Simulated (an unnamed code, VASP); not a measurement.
# Two plane-wave programs on Co2F3

Contents of INCAR:

```
SYSTEM = Co2F3
  PREC = Accurate
  ENCUT = 520
  EDIFF = 1E-6
  ISMEAR = 0
  SIGMA = 0.1
  LREAL = .FALSE.
  LASPH = .TRUE.
  NELM = 150
  ALGO = Normal
  ISIF = 2
  LWAVE = .FALSE.
  LCHARG = .FALSE.
  ISPIN = 2
  MAGMOM = 3 3 0 0 0
  LORBIT = 11
  LMAXMIX = 4
  GGA = PE
  NBANDS = 32
```

Contents of KPOINTS:

```
Automatic mesh
0
G
  6 6 4
  0 0 0
```

Contents of POSCAR:

```
Co2F3
1.0
    3.3518696991      0.0000000000      0.0000000000
   -1.6759348496      2.9028043096      0.0000000000
    0.0000000000      0.0000000000      5.2149647857
Co F
2 3
Direct
    0.3333333333      0.6666666667      0.2450000000
    0.6666666667      0.3333333333      0.7550000000
    0.0000000000      0.0000000000      0.0000000000
    0.3333333333      0.6666666667      0.6450000000
    0.6666666667      0.3333333333      0.3550000000
```

Input for the unnamed code:

```yaml
crystal:
  lattice:
    - [3.3518696991, 0.0, 0.0]
    - [-1.6759348496, 2.9028043096, 0.0]
    - [0.0, 0.0, 5.2149647857]
  atoms:
    - { symbol: Co, position: [0.3333333333, 0.6666666667, 0.245], spin: 3.0 }
    - { symbol: Co, position: [0.6666666667, 0.3333333333, 0.755], spin: 3.0 }
    - { symbol: F, position: [0.0, 0.0, 0.0] }
    - { symbol: F, position: [0.3333333333, 0.6666666667, 0.645] }
    - { symbol: F, position: [0.6666666667, 0.3333333333, 0.355] }
basis:
  ecutwfc: 420
kpoints:
  mp_grid: { grid: [6, 6, 4] }
hamiltonian:
  xc: pbe
scf:
  occupations: { method: gaussian, width: 0.1 }
  lower_state_search: "off"
output:
  forces: true
  stress: true
  eigenvalues: true
  populations: true
magnetization:
  spin_polarized: true
```

Alike in both runs: task single point; functional PBE; k mesh 6 × 6 × 4; occupations gaussian, width 0.1 eV; collinear spin.

|  | VASP | unnamed code |
| --- | --- | --- |
| version | VASP 6.6.1 | unnamed code |
| potentials or method | VASP PAW PBE potentials, release 64 (Co, F) | scalar-relativistic, plane waves, PAW |
| plane-wave cutoff (eV) | 520 | 420 |
| valence electrons in the cell | 39 | 55 |

```tsv
	VASP	unnamed code	unnamed code less VASP
gap on the k mesh at the Fermi level (eV)	none	none	-
pressure (GPa)	16.7	16.9	+0.25
traceless stress, the component that is largest in VASP (GPa)	4.57	4.64	+0.078
rms of the force components (eV/Å)	0.711	0.707	-0.0037
net moment per atom (μB)	1.01	1.01	0.000
size of the moment on the site where the two differ most (μB)	2.34	2.19	-0.145
```

Site moments also hang on the region over which each program counts them. Atom by atom the forces differ by 0.004 eV/Å (rms over components). A gap of «none» marks a metal or a gap that the smearing closes. With one functional, cell and mesh, what is left measures potentials, basis and numerics. VASP's potentials hold 39 valence electrons a cell and the unnamed code's 55, so a difference there can come from the potentials and not from the codes.

The k mesh is coarse, so the values compare programs but aren't converged.

How long it took:

|  | unnamed code | VASP |
| --- | --- | --- |
| wall time | 4.2 s | not given |
| run on | 1 thread | 1 core |
| processor | Intel Xeon 6975P-C (Granite Rapids) | Intel Xeon Platinum 8375C (Ice Lake) |
| launch command | `dft run input.yaml --threads 1 --pin off --max-ram 2560MiB --backend cpu --events-out ev --progress --plain --runs-dir out` | `mpirun -np 1 vasp_std > vasp.out` |

Each time is that of a single run on a host shared with other jobs, which can slow it. A time includes anything else that the run computed. The unnamed code was a development build.
